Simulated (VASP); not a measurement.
Input of a VASP 6.6.1 run:

The input INCAR:

```
PREC = Accurate
ENCUT = 520
EDIFF = 1E-7
ISMEAR = -1
SIGMA = 0.052
LREAL = Auto
LASPH = T
NELM = 100
ALGO = Normal
ISIF = 2
LWAVE = F
LCHARG = T
GGA = PE
LELF = T
LVHAR = T
NBANDS = 166
LUSENCCL = F
```

The input KPOINTS:

```
Automatic mesh
0
Gamma
  2 2 2
```

The input POSCAR:

```
ZnSnN2
1.0
    6.4131212297      0.0000000000      0.0000000000
    0.0000000000      6.4131212297      0.0000000000
    0.0000000000      0.0000000000      8.6284541642
Zn N Sn
8 16 8
Direct
    0.0034170569     -0.0040805404      0.0011531614
    0.0015881502     -0.0065751135      0.5044702002
   -0.0000735991      0.5017754826     -0.0034159074
    0.0048307211      0.4976489428      0.5010957835
    0.4956489806      0.0098516772     -0.0028365452
    0.4961378221      0.0018875364      0.4934838754
    0.5042321647      0.5072918293      0.0040448729
    0.4935506264      0.4978067443      0.5018495686
   -0.0209961726      0.0054170191      0.2446353611
    0.2397640626      0.2525215012      0.0040717606
   -0.0136643292     -0.0015214121      0.7490840047
    0.2376876946      0.2419173043      0.4951621598
    0.0013673529      0.4941116637      0.2412821533
    0.2537323000      0.7405813534     -0.0010120005
    0.0032576961      0.5000653949      0.7336704674
    0.2687154879      0.7398851246      0.4969507769
    0.5012730751     -0.0010757632      0.2601937679
    0.7592278121      0.2494159930      0.0035637902
    0.4834842332      0.0161055742      0.7476968501
    0.7491123008      0.2560154317      0.4988048749
    0.5027096611      0.5156691853      0.2474225347
    0.7529704846      0.7603526934      0.0101898901
    0.4997321718      0.4996799351      0.7508229025
    0.7473420240      0.7607316040      0.5003282069
    0.2548815064      0.2524248244      0.2499563605
    0.2475540292      0.2480383487      0.7482114267
    0.2503999133      0.7466213141      0.2509619868
    0.2538902574      0.7520880749      0.7495005336
    0.7480560289      0.2487141507      0.2516747448
    0.7432240604      0.2502260510      0.7488429419
    0.7516728325      0.7471931106      0.2509424004
    0.7514995939      0.7491498801      0.7529213085
```

Potentials or basis: VASP PAW PBE potentials, release 64 (Zn, N, Sn_d).

The run is started by

```bash
$ cat potpaw_PBE.64/Zn/POTCAR potpaw_PBE.64/N/POTCAR potpaw_PBE.64/Sn_d/POTCAR > POTCAR
$ mpirun -np 1 vasp_std > vasp.out
```

(1) Estimate the largest force.

(2) Estimate the band gap on the k mesh.

(3) Estimate the pressure.

Results:

(1) 1.806 eV/Å.

(2) 0.02 eV.

(3) 8.1 GPa.

Caveat: the k points lie up to 0.49 Å⁻¹ apart; the smearing spreads over this small gap; the atoms stand as in a frame of molecular dynamics; semilocal functionals underestimate gaps, and a narrow one can read as zero; spin-orbit coupling is left out, which moves the levels of the heavy elements; forces of over 1 eV/Å act on the atoms, so gaps and moduli don't describe the material at rest.

Timing: the PBE single point behind this (32 atoms in its input) needed 2 min of wall time on one NVIDIA H100 GPU, with one MPI rank of AMD EPYC 7R13 (Zen 3). The host and GPU were shared with other jobs, which can slow a run.
